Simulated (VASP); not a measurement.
# Nb (Im-3m) in VASP: a series of runs

The runs below take Nb through relaxation of cell and atoms, single point, with LDA.

Everything below comes from runs of VASP 6.6.1. Logs are shortened: lines on timing, memory, paths and dates and some standing lists are left out, and cuts for length are marked.

## Step 1: The cell of the first run

The structure is cubic, space group Im-3m (No. 229). The conventional cell has a = 3.300 Å, b = 3.300 Å, c = 3.300 Å, α = 90.00°, β = 90.00°, γ = 90.00°. Within 3.8 Å of Nb (site symmetry m-3m) lie 14 Nb at 2.86 to 3.30 Å.

## Step 2: Relaxation of cell and atoms, LDA

INCAR reads:

```
PREC     = Accurate       # precision mode
ENCUT    = 500            # plane-wave cutoff, eV
EDIFF    = 1E-7           # SCF threshold, eV
ISMEAR   = -1             # smearing method
SIGMA    = 0.1            # smearing width, eV
LREAL    = False          # projectors in reciprocal space
LASPH    = True           # aspherical terms in the spheres
NELM     = 120            # most SCF steps
ALGO     = Normal         # electronic algorithm
ISIF     = 3              # what is computed and relaxed
LWAVE    = False          # write WAVECAR
LCHARG   = False          # write CHGCAR
GGA      = CA             # functional
IBRION   = 2              # ionic algorithm
NSW      = 80             # ionic steps
EDIFFG   = -0.01          # ionic threshold
GGA_COMPAT= False        
NELMIN   = 4
```

KPOINTS reads:

```
Automatic mesh
0
Gamma
  13 13 13
```

POSCAR reads:

```
Nb
1.0
   -1.6502000000      1.6502000000      1.6502000000
    1.6502000000     -1.6502000000      1.6502000000
    1.6502000000      1.6502000000     -1.6502000000
Nb
1
Direct
    0.0000000000      0.0000000000      0.0000000000
```

Potentials or basis: VASP PAW LDA potentials, release 64 (Nb_sv).

The run is started by

```sh
$ cat potpaw_LDA.64/Nb_sv/POTCAR > POTCAR
$ mpirun -np 1 vasp_std > vasp.out
```

OUTCAR:

```text
PREC = Accurate
   ENCUT = 500
   EDIFF = 1E-7
   ISMEAR = -1
   LREAL = False
   LASPH = True
   NELM = 120
   ISIF = 3
   GGA = CA
   IBRION = 2
   NSW = 80
   EDIFFG = -0.01
   NELMIN = 4

 ion  position               nearest neighbor table
   1  0.000  0.000  0.000-

  LATTYP: Found a body centered cubic cell.
 ALAT       =     3.3004000000

  Lattice vectors:

 A1 = (  -1.6502000000,   1.6502000000,   1.6502000000)
 A2 = (   1.6502000000,  -1.6502000000,   1.6502000000)
 A3 = (   1.6502000000,   1.6502000000,  -1.6502000000)

Analysis of symmetry for initial positions (statically):
=====================================================================
 Subroutine PRICEL returns:
 Original cell was already a primitive cell.

 Routine SETGRP: Setting up the symmetry group for a
 body centered cubic supercell.

 Subroutine GETGRP returns: Found 48 space group operations
 (whereof 48 operations were pure point group operations)
 out of a pool of 48 trial point group operations.

The static configuration has the point symmetry O_h .

Analysis of symmetry for dynamics (positions and initial velocities):
=====================================================================
 Subroutine PRICEL returns:
 Original cell was already a primitive cell.

 Routine SETGRP: Setting up the symmetry group for a
 body centered cubic supercell.

 Subroutine GETGRP returns: Found 48 space group operations
 (whereof 48 operations were pure point group operations)
 out of a pool of 48 trial point group operations.

The dynamic configuration has the point symmetry O_h .

 Subroutine INISYM returns: Found 48 space group operations
 (whereof 48 operations are pure point group operations),
 and found     1 'primitive' translations

----------------------------------------------------------------------------------------

                                     Primitive cell

  volume of cell :      17.9750

  direct lattice vectors                    reciprocal lattice vectors
    -1.650200000  1.650200000  1.650200000     0.000000000  0.302993577  0.302993577
     1.650200000 -1.650200000  1.650200000     0.302993577  0.000000000  0.302993577
     1.650200000  1.650200000 -1.650200000     0.302993577  0.302993577  0.000000000

  length of vectors
     2.858230243  2.858230243  2.858230243     0.428497625  0.428497625  0.428497625

  position of ions in fractional coordinates (direct lattice)
     0.000000000  0.000000000  0.000000000

  ion indices of the primitive-cell ions
   primitive index   ion index
                 1           1

----------------------------------------------------------------------------------------

 KPOINTS: Automatic mesh

Automatic generation of k-mesh.
 Grid dimensions read from file:
 generate k-points for:   13   13   13

 Generating k-lattice:

  Cartesian coordinates                     Fractional coordinates (reciprocal lattice)
     0.000000000  0.023307198  0.023307198     0.076923077  0.000000000  0.000000000
     0.023307198  0.000000000  0.023307198     0.000000000  0.076923077  0.000000000
     0.023307198  0.023307198  0.000000000     0.000000000  0.000000000  0.076923077

  Length of vectors
     0.032961356  0.032961356  0.032961356

  Shift w.r.t. Gamma in fractional coordinates (k-lattice)
     0.000000000  0.000000000  0.000000000

 Subroutine IBZKPT returns following result:
 ===========================================

 Found     84 irreducible k-points:

 Following reciprocal coordinates:
            Coordinates               Weight
  0.000000  0.000000  0.000000      1.000000
  0.076923  0.000000  0.000000     12.000000
  0.153846  0.000000  0.000000     12.000000
  0.230769  0.000000  0.000000     12.000000
  0.307692  0.000000  0.000000     12.000000
  0.384615  0.000000  0.000000     12.000000
[... 16 lines left out ...]
  0.153846  0.076923  0.076923     24.000000
  0.230769  0.076923  0.076923     24.000000
 [... further k-points ...]
   k-points           NKPTS =     84   k-points in BZ     NKDIM =     84   number of bands    NBANDS=     10
   number of dos      NEDOS =    301   number of ions     NIONS =      1
   total plane-waves  NPLWV =  13824
   dimension x,y,z NGX =    24 NGY =   24 NGZ =   24
   dimension x,y,z NGXF=    48 NGYF=   48 NGZF=   48
   ions per type =               1
   NGX,Y,Z   is equivalent  to a cutoff of  13.96, 13.96, 13.96 a.u.
   NGXF,Y,Z  is equivalent  to a cutoff of  27.92, 27.92, 27.92 a.u.
 SYSTEM =  unknown system
   PREC   = accura    normal or accurate (medium, high low for compatibility)
   ISTART =      0    job   : 0-new  1-cont  2-samecut
   ICHARG =      2    charge: 1-file 2-atom 10-const
   ISPIN  =      1    spin polarized calculation?
   LNONCOLLINEAR =      F non collinear calculations
   LSORBIT =      F    spin-orbit coupling
   LASPH  =      T    aspherical Exc in radial PAW
   ENCUT  =  500.0 eV  36.75 Ry    6.06 a.u.   5.21  5.21  5.21*2*pi/ulx,y,z
   NELM   =    120;   NELMIN=  4; NELMDL= -5     # of ELM steps
   EDIFF  = 0.1E-06   stopping-criterion for ELM
   LREAL  =      F    real-space projection
   EDIFFG = -.1E-01   stopping-criterion for IOM
   NSW    =     80    number of steps for IOM
   IBRION =      2    ionic relax: 0-MD 1-quasi-New 2-CG
   NFREE  =      1    steps in history (QN), initial steepest desc. (CG)
   ISIF   =      3    stress and relaxation
   ISYM   =      2    0-nonsym 1-usesym 2-fastsym
   POTIM  = 0.5000    time-step for ionic-motion
   TEBEG  =    0.0;   TEEND  =   0.0 temperature during run
   PSTRESS=    0.0 pullay stress
   NELECT =      13.0000    total number of electrons
   NUPDOWN=      -1.0000    fix difference up-down
   EMIN   =  10.00;   EMAX   =-10.00  energy-range for DOS
   EFERMI =   0.00;   METHOD = LEGACY
   ISMEAR =    -1;   SIGMA  =   0.10  broadening in eV -4-tet -1-fermi 0-gaus
   EFERMI_NEDOS =   21; number of points for ismear=-14 and -15
   IALGO  =     38    algorithm
   IMIX   =      4    mixing-type and parameters
     AMIX     =   0.40;   BMIX     =  1.00
     AMIX_MAG =   1.60;   BMIX_MAG =  1.00
  volume/ion in A,a.u.               =      17.98       121.30
  Fermi-wavevector in a.u.,A,eV,Ry     =   1.469488  2.776930 29.380351  2.159395
  Thomas-Fermi vector in A             =   2.584859
   LORBIT       =      0    0 simple, 1 ext, 2 COOP (PROOUT), +10 PAW based schemes
   GGA     = CA    functional components
   LHFCALC =     F    Hartree Fock is set to
   AEXX    =    0.0000 exact exchange contribution
   IVDW    =     0    specifies the selected vdW correction
   LEPSILON=     F    determine dielectric tensor
   LRPA    =     F    only Hartree local field effects (RPA)
 conjugate gradient relaxation of ions
 non-spin polarized calculation
  energy-cutoff  :      500.00
  volume of cell :       17.98
 maximum number of plane-waves:       470
 NGX is ok and might be reduce to    24

--------------------------------------- Ionic step        1  -------------------------------------------

 number of electron      13.0000000 magnetization

 Free energy of the ion-electron system (eV)
  ---------------------------------------------------
  ext. energy  EPLUGINS =         0.00000000
  ---------------------------------------------------
  free energy    TOTEN  =       -11.26081430 eV

  energy without entropy =      -11.21612046  energy(sigma->0) =      -11.23846738

------------------------ aborting loop because EDIFF is reached ----------------------------------------

  FORCE on cell =-STRESS in cart. coord.  units (eV):
  Direction    XX          YY          ZZ          XY          YZ          ZX
  --------------------------------------------------------------------------------------
  -------------------------------------------------------------------------------------
  Total       -0.9887976     -0.9887976     -0.9887976      0.0000000      0.0000000      0.0000000
  in kB      -88.1349678    -88.1349678    -88.1349678      0.0000000      0.0000000      0.0000000
  external PRESSURE =     -88.1349678 kB  Pullay stress =       0.0000000 kB

 VOLUME and BASIS-vectors are now :
 -----------------------------------------------------------------------------
  energy-cutoff  :      500.00
  volume of cell :       17.98
      direct lattice vectors                 reciprocal lattice vectors
    -1.650200000  1.650200000  1.650200000     0.000000000  0.302993577  0.302993577
     1.650200000 -1.650200000  1.650200000     0.302993577  0.000000000  0.302993577
     1.650200000  1.650200000 -1.650200000     0.302993577  0.302993577  0.000000000
[... 71 lines left out ...]
 POSITION                                       TOTAL-FORCE (eV/Angst)
 -----------------------------------------------------------------------------------
     -0.00000      0.00000      0.00000        -0.000000      0.000000     -0.000000
 -----------------------------------------------------------------------------------
    total drift:                                0.000000      0.000000     -0.000000

  FREE ENERGIE OF THE ION-ELECTRON SYSTEM (eV)
  ---------------------------------------------------
  free  energy   TOTEN  =       -11.2860172771 eV

  energy  without entropy=      -11.2454870752  energy(sigma->0) =      -11.26575218

--------------------------------------- Ionic step        4  -------------------------------------------

 number of electron      13.0000001 magnetization

 Free energy of the ion-electron system (eV)
  ---------------------------------------------------
  ext. energy  EPLUGINS =         0.00000000
  ---------------------------------------------------
  free energy    TOTEN  =       -11.28604337 eV

  energy without entropy =      -11.24562962  energy(sigma->0) =      -11.26583650

 E-fermi :  11.7706     XC(G=0): -12.9853

 val. band max:       11.7015373337   @ k =  -0.1538   0.1538   0.0769
 cond. band min:      11.7953610745   @ k =   0.0769   0.0769   0.0000
 fundamental gap:      0.0938237408
 Fermi energy:        11.7705934708

 k-point     1 :       0.0000    0.0000    0.0000
  band No.  band energies     occupation
      1     -42.2627      2.00000
      2     -17.5876      2.00000
      3     -17.5876      2.00000
      4     -17.5876      2.00000
      5       5.7302      2.00000
      6      12.0649      0.10010
      7      12.0649      0.10010
      8      12.0649      0.10010
      9      15.1453      0.00000
     10      15.1453      0.00000

 k-point     2 :       0.0769    0.0000    0.0000
  band No.  band energies     occupation
      1     -42.2454      2.00000
      2     -17.6885      2.00000
      3     -17.6178      2.00000
      4     -17.5886      2.00000
      5       5.9898      2.00000
      6      11.9038      0.41761
      7      12.0245      0.14629
      8      12.3162      0.00850
      9      14.9016      0.00000
     10      15.1452      0.00000
[... 274 lines left out ...]
 k-point    24 :       0.2308    0.0769    0.0769
  band No.  band energies     occupation
      1     -42.0394      2.00000
      2     -18.7469      2.00000
      3     -17.9394      2.00000
      4     -17.6827      2.00000
      5       8.5468      2.00000
      6      10.3651      2.00000
      7      11.2335      1.99074
      8      14.9626      0.00000
      9      15.5129      0.00000
     10      16.8451      0.00000

 [... further k-points ...]

------------------------ aborting loop because EDIFF is reached ----------------------------------------

  FORCE on cell =-STRESS in cart. coord.  units (eV):
  Direction    XX          YY          ZZ          XY          YZ          ZX
  --------------------------------------------------------------------------------------
  -------------------------------------------------------------------------------------
  Total       -0.0019821     -0.0019821     -0.0019821     -0.0000000     -0.0000000     -0.0000000
  in kB       -0.1857766     -0.1857766     -0.1857766     -0.0000000     -0.0000000     -0.0000000
  external PRESSURE =      -0.1857766 kB  Pullay stress =       0.0000000 kB

 VOLUME and BASIS-vectors are now :
 -----------------------------------------------------------------------------
  energy-cutoff  :      500.00
  volume of cell :       17.09
      direct lattice vectors                 reciprocal lattice vectors
    -1.622775024  1.622775024  1.622775024     0.000000000  0.308114182  0.308114182
     1.622775024 -1.622775024  1.622775024     0.308114182  0.000000000  0.308114182
     1.622775024  1.622775024 -1.622775024     0.308114182  0.308114182  0.000000000

 POSITION                                       TOTAL-FORCE (eV/Angst)
 -----------------------------------------------------------------------------------
      1.62278      1.62278     -1.62278         0.000000      0.000000     -0.000000
 -----------------------------------------------------------------------------------
    total drift:                                0.000000      0.000000     -0.000000

  FREE ENERGIE OF THE ION-ELECTRON SYSTEM (eV)
  ---------------------------------------------------
  free  energy   TOTEN  =       -11.2860433710 eV

  energy  without entropy=      -11.2456296223  energy(sigma->0) =      -11.26583650

 reached required accuracy - stopping structural energy minimisation
```

It took 27 s on 1 thread of Intel Xeon 8481C, shared host; peak memory 0.15 GiB.

What came out:

| Property | Result |
| --- | --- |
| Free energy | -11.2860 eV |
| Relaxed volume | 17.09 Å³/atom |
| Relaxed cell | a = 2.811 Å, b = 2.811 Å, c = 2.811 Å, α = 109.47°, β = 109.47°, γ = 109.47° |
| Space group after relaxing (to 0.1 Å) | Im-3m (No. 229) |
| Energy gained by relaxing | 25.2 meV/atom |
| Ionic steps | 4 |
| Pressure after relaxing | 0.0 GPa |
| Band gap on the k mesh | zero (an odd number of electrons rules out a gap without spin polarisation) |

Step by step:
```
step  energy change (eV)  largest force (eV/Å)  pressure (GPa)  volume (Å³)
   1              0.0000                0.0000           -8.81        17.98
   2              0.0757                0.0000           22.28        15.52
   3             -0.0252                0.0000           -0.32        17.12
   4             -0.0252                0.0000           -0.02        17.09
```

Final structure:
```xyz
1
Lattice="-1.6228 1.6228 1.6228 1.6228 -1.6228 1.6228 1.6228 1.6228 -1.6228" Properties=species:S:1:pos:R:3 pbc="T T T"
Nb    1.6228    1.6228   -1.6228
```

LDA usually gives volumes a few per cent too small. Zero-point motion and thermal expansion aren't in these numbers.

(Continued in part 2 of 2.)

The gap in the log of VASP goes by the Fermi energy; the results here count the filled bands.